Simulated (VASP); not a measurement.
# AlN (P6_3mc) in VASP: a series of runs

AlN is run at these levels: PBE+D3(BJ); tasks: single point, relaxation of cell and atoms.

Program: VASP 6.6.1. These are calculated values, not measurements. Logs are shortened: lines on timing, memory, paths and dates and some standing lists are left out, and cuts for length are marked.

## (1) The cell of the first run

The structure is hexagonal, space group P6_3mc (No. 186). Conventional cell: a = 3.109 Å, b = 3.109 Å, c = 4.978 Å, α = 90.00°, β = 90.00°, γ = 120.00°. Within 2.5 Å of Al (site symmetry 3m) lie 4 N at 1.89 to 1.90 Å. Within 2.5 Å of N (site symmetry 3m) lie 4 Al at 1.89 to 1.90 Å.

## (2) Single point, PBE+D3(BJ)

Contents of INCAR:

```
PREC = Accurate ; ENCUT = 600
EDIFF = 1E-6 ; ISMEAR = 0
SIGMA = 0.02 ; LREAL = F
LASPH = T ; NELM = 120
ALGO = Normal ; ISIF = 2
LWAVE = F ; LCHARG = F
GGA = PE ; IVDW = 12
NBANDS = 16 ; GGA_COMPAT = F
```

Contents of KPOINTS:

```
Automatic mesh
0
Gamma
  9 9 6
```

Contents of POSCAR:

```
AlN
1.0
    3.1089246075      0.0000000000      0.0000000000
   -1.5544623038      2.6924076886      0.0000000000
    0.0000000000      0.0000000000      4.9779698648
Al N
2 2
Direct
    0.6666666667      0.3333333333      0.4990575258
    0.3333333333      0.6666666667      0.9990575258
    0.6666666667      0.3333333333      0.8809424742
    0.3333333333      0.6666666667      0.3809424742
```

Potentials or basis: VASP PAW PBE potentials, release 64 (Al, N).

Command:

```console
$ cat potpaw_PBE.64/Al/POTCAR potpaw_PBE.64/N/POTCAR > POTCAR
$ mpirun -np 1 vasp_std > vasp.out
```

OUTCAR:

```text
PREC = Accurate
   ENCUT = 600
   EDIFF = 1E-6
   ISMEAR = 0
   LREAL = F
   LASPH = T
   NELM = 120
   ISIF = 2
   GGA = PE
   IVDW = 12
 IVDW          = 12

 ion  position               nearest neighbor table
   1  0.667  0.333  0.499-   4 1.89   4 1.89   4 1.89   3 1.90   2 3.07   2 3.07   2 3.07   2 3.07
                             2 3.07   2 3.07
   2  0.333  0.667  0.999-   3 1.89   3 1.89   3 1.89   4 1.90   1 3.07   1 3.07   1 3.07   1 3.07
                             1 3.07   1 3.07
   3  0.667  0.333  0.881-   2 1.89   2 1.89   2 1.89   1 1.90
   4  0.333  0.667  0.381-   1 1.89   1 1.89   1 1.89   2 1.90

  LATTYP: Found a hexagonal cell.
 ALAT       =     3.1089246075
 C/A-ratio  =     1.6011870641

  Lattice vectors:

 A1 = (   3.1089246075,   0.0000000000,   0.0000000000)
 A2 = (  -1.5544623038,   2.6924076886,   0.0000000000)
 A3 = (   0.0000000000,   0.0000000000,   4.9779698648)

Analysis of symmetry for initial positions (statically):
=====================================================================
 Subroutine PRICEL returns:
 Original cell was already a primitive cell.

 Routine SETGRP: Setting up the symmetry group for a
 hexagonal supercell.

 Subroutine GETGRP returns: Found 12 space group operations
 (whereof  6 operations were pure point group operations)
 out of a pool of 24 trial point group operations.

The static configuration has the point symmetry C_3v.
 The point group associated with its full space group is C_6v.

Analysis of symmetry for dynamics (positions and initial velocities):
=====================================================================
 Subroutine PRICEL returns:
 Original cell was already a primitive cell.

 Routine SETGRP: Setting up the symmetry group for a
 hexagonal supercell.

 Subroutine GETGRP returns: Found 12 space group operations
 (whereof  6 operations were pure point group operations)
 out of a pool of 24 trial point group operations.

The dynamic configuration has the point symmetry C_3v.
 The point group associated with its full space group is C_6v.

 Subroutine INISYM returns: Found 12 space group operations
 (whereof  6 operations are pure point group operations),
 and found     1 'primitive' translations

----------------------------------------------------------------------------------------

                                     Primitive cell

[... 95 lines left out ...]
   LREAL  =      F    real-space projection
   EDIFFG = 0.1E-04   stopping-criterion for IOM
   NSW    =      0    number of steps for IOM
   IBRION =     -1    ionic relax: 0-MD 1-quasi-New 2-CG
   NFREE  =      0    steps in history (QN), initial steepest desc. (CG)
   ISIF   =      2    stress and relaxation
   ISYM   =      2    0-nonsym 1-usesym 2-fastsym
   POTIM  = 0.5000    time-step for ionic-motion
   TEBEG  =    0.0;   TEEND  =   0.0 temperature during run
   PSTRESS=    0.0 pullay stress
   NELECT =      16.0000    total number of electrons
   NUPDOWN=      -1.0000    fix difference up-down
   EMIN   =  10.00;   EMAX   =-10.00  energy-range for DOS
   EFERMI =   0.00;   METHOD = LEGACY
   ISMEAR =     0;   SIGMA  =   0.02  broadening in eV -4-tet -1-fermi 0-gaus
   EFERMI_NEDOS =   21; number of points for ismear=-14 and -15
   IALGO  =     38    algorithm
   IMIX   =      4    mixing-type and parameters
     AMIX     =   0.40;   BMIX     =  1.00
     AMIX_MAG =   1.60;   BMIX_MAG =  1.00
  volume/ion in A,a.u.               =      10.42        70.30
  Fermi-wavevector in a.u.,A,eV,Ry     =   1.189909  2.248602 19.264262  1.415883
  Thomas-Fermi vector in A             =   2.326006
   LORBIT       =      0    0 simple, 1 ext, 2 COOP (PROOUT), +10 PAW based schemes
   GGA     = PE    functional components
   LHFCALC =     F    Hartree Fock is set to
   AEXX    =    0.0000 exact exchange contribution
   IVDW    =    12    specifies the selected vdW correction
   LEPSILON=     F    determine dielectric tensor
   LRPA    =     F    only Hartree local field effects (RPA)
 non-spin polarized calculation
 Gauss-broadening in eV      SIGMA  =   0.02
  energy-cutoff  :      600.00
  volume of cell :       41.67
 maximum number of plane-waves:      1412
 NGX is ok and might be reduce to    28

 number of electron      15.9999999 magnetization

 Free energy of the ion-electron system (eV)
  ---------------------------------------------------
  ext. energy  EPLUGINS =         0.00000000
  ---------------------------------------------------
  free energy    TOTEN  =       -29.77237007 eV

  energy without entropy =      -29.77237007  energy(sigma->0) =      -29.77237007

 E-fermi :   6.3535     XC(G=0): -10.9210

 val. band max:        6.1803962665   @ k =   0.0000   0.0000   0.0000
 cond. band min:      10.4060856877   @ k =   0.0000   0.0000   0.0000
 fundamental gap:      4.2256894212
 Fermi energy:         6.3535318445

 k-point     1 :       0.0000    0.0000    0.0000
  band No.  band energies     occupation
      1      -9.0267      2.00000
      2      -6.8728      2.00000
      3       0.1733      2.00000
      4       5.3088      2.00000
      5       5.3088      2.00000
      6       5.9599      2.00000
[... 433 lines left out ...]
      3       1.4624      2.00000
      4       1.9969      2.00000
      5       1.9969      2.00000
      6       3.4772      2.00000
[... 8 lines left out ...]
     15      19.2552      0.00000
     16      21.2936      0.00000

 [... further k-points ...]

------------------------ aborting loop because EDIFF is reached ----------------------------------------

 Edisp (eV)   -1.07688

 E8    (eV) :    -0.4206

  FORCE on cell =-STRESS in cart. coord.  units (eV):
  Direction    XX          YY          ZZ          XY          YZ          ZX
  --------------------------------------------------------------------------------------
  -------------------------------------------------------------------------------------
  Total      -0.07997    -0.07997    -0.06721     0.00000     0.00000     0.00000
  in kB      -3.07485    -3.07485    -2.58440     0.00000     0.00000     0.00000
  external pressure =       -2.91 kB  Pullay stress =        0.00 kB

 VOLUME and BASIS-vectors are now :
 -----------------------------------------------------------------------------
  energy-cutoff  :      600.00
  volume of cell :       41.67
      direct lattice vectors                 reciprocal lattice vectors
     3.108924608  0.000000000  0.000000000     0.321654632  0.185707388  0.000000000
    -1.554462304  2.692407689  0.000000000     0.000000000  0.371414777  0.000000000
     0.000000000  0.000000000  4.977969865     0.000000000  0.000000000  0.200885105

 POSITION                                       TOTAL-FORCE (eV/Angst)
 -----------------------------------------------------------------------------------
      1.55446      0.89747      2.48429        -0.000000      0.000000      0.000887
     -0.00000      1.79494      4.97328        -0.000000     -0.000000      0.000887
      1.55446      0.89747      4.38531        -0.000000      0.000000     -0.000887
     -0.00000      1.79494      1.89632         0.000000     -0.000000     -0.000887
 -----------------------------------------------------------------------------------
    total drift:                               -0.000000      0.000000      0.000499

  FREE ENERGIE OF THE ION-ELECTRON SYSTEM (eV)
  ---------------------------------------------------
  free  energy   TOTEN  =       -30.8492526279 eV

  energy  without entropy=      -30.8492526279  energy(sigma->0) =      -30.84925263
```

stdout:

```text
POSCAR found type information on POSCAR AlN
 POSCAR found :  2 types and       4 ions
 scaLAPACK will be used
 LDA part: xc-table for (Slater+PW92), standard interpolation
 POSCAR, INCAR and KPOINTS ok, starting setup
 FFT: planning ... GRIDC
 FFT: planning ... GRID_SOFT
 FFT: planning ... GRID
 WAVECAR not read
 entering main loop
```

Run time: 42 s. Hardware: 1 thread of Intel Xeon 8481C, shared host; peak memory 0.2 GiB.

What came out:

- Free energy: -30.8493 eV
- Pressure: -0.3 GPa
- Band gap on the k mesh: 4.23 eV
- Dispersion energy per atom: -0.269 eV

## (3) Relaxation of cell and atoms, PBE+D3(BJ)

This run uses another cell than the first one, of 10.63 Å³/atom.

Contents of INCAR:

```
SYSTEM = AlN
ALGO     = Normal         ! electronic algorithm
EDIFF    = 1E-7           ! SCF threshold, eV
EDIFFG   = -0.002         ! ionic threshold
ENCUT    = 600            ! plane-wave cutoff, eV
GGA      = PE             ! functional
GGA_COMPAT= .FALSE.      
IBRION   = 2              ! ionic algorithm
ISIF     = 3              ! what is computed and relaxed
ISMEAR   = 0              ! smearing method
IVDW     = 12             ! dispersion correction
LASPH    = .TRUE.         ! aspherical terms in the spheres
LCHARG   = .FALSE.        ! write CHGCAR
LREAL    = .FALSE.        ! projectors in reciprocal space
LWAVE    = .FALSE.        ! write WAVECAR
NELM     = 120            ! most SCF steps
NELMIN   = 4            
NSW      = 100            ! ionic steps
PREC     = Accurate       ! precision mode
SIGMA    = 0.02           ! smearing width, eV
```

Contents of KPOINTS:

```
k-points
0
G
  9 9 6
  0 0 0
```

Contents of POSCAR:

```
AlN
1.0
    3.1285881400      0.0000000000      0.0000000000
   -1.5642940700      2.7094368000      0.0000000000
    0.0000000000      0.0000000000      5.0169550000
Al N
2 2
Direct
    0.6666666700      0.3333333300      0.4992870000
    0.3333333300      0.6666666700      0.9992870000
    0.6666666700      0.3333333300      0.8807130000
    0.3333333300      0.6666666700      0.3807130000
```

Potentials or basis: VASP PAW PBE potentials, release 64 (Al, N).

Command:

```console
$ cat potpaw_PBE.64/Al/POTCAR potpaw_PBE.64/N/POTCAR > POTCAR
$ mpirun -np 1 vasp_std > vasp.out
```

Wall time 89 s (1 thread of Intel Xeon 8481C, shared host); peak memory 0.21 GiB.

Results (log left out):

```
Free energy                           : -30.8505 eV
Relaxed volume                        : 10.40 Å³/atom
Relaxed cell                          : a = 3.107 Å, b = 3.107 Å, c = 4.976 Å, α = 90.00°, β = 90.00°, γ = 120.00°
Space group after relaxing (to 0.1 Å) : P6_3mc (No. 186)
Energy gained by relaxing             : 3.1 meV/atom
Ionic steps                           : 7
Pressure after relaxing               : 0.0 GPa
Band gap on the k mesh                : 4.24 eV
Dispersion energy per atom            : -0.270 eV
```

The path:
```csv
step,energy change (eV),largest force (eV/Å),pressure (GPa),volume (Å³)
1,0.0000,0.0025,-4.24,42.53
2,-0.0027,0.0139,4.03,40.82
3,-0.0125,0.0087,0.00,41.61
4,-0.0125,0.0088,0.08,41.59
5,-0.0125,0.0095,-0.07,41.62
6,-0.0125,0.0096,-0.09,41.62
7,-0.0125,0.0004,0.00,41.60
```

Final structure:
```
Al N
1.0
     3.10719    0.00000    0.00000
    -1.55360    2.69091    0.00000
     0.00000    0.00000    4.97577
Al N
2 2
Direct
  0.66667 0.33333 0.49907
  0.33333 0.66667 0.99907
  0.66667 0.33333 0.88093
  0.33333 0.66667 0.38093
```

Levels at points of the mesh, in eV from the valence-band top:
```csv
k point,band 4,band 5,band 6,band 7,band 8,band 9,band 10,band 11,band 12
"(0.00, 0.00, 0.00)",-0.87,-0.87,-0.22,-0.22,0.00,4.24,6.69,10.64,11.18
"(0.00, 0.00, 0.50)",-3.34,-0.56,-0.56,-0.56,-0.56,6.50,6.50,10.35,10.35
```

A k mesh can miss the band edges.
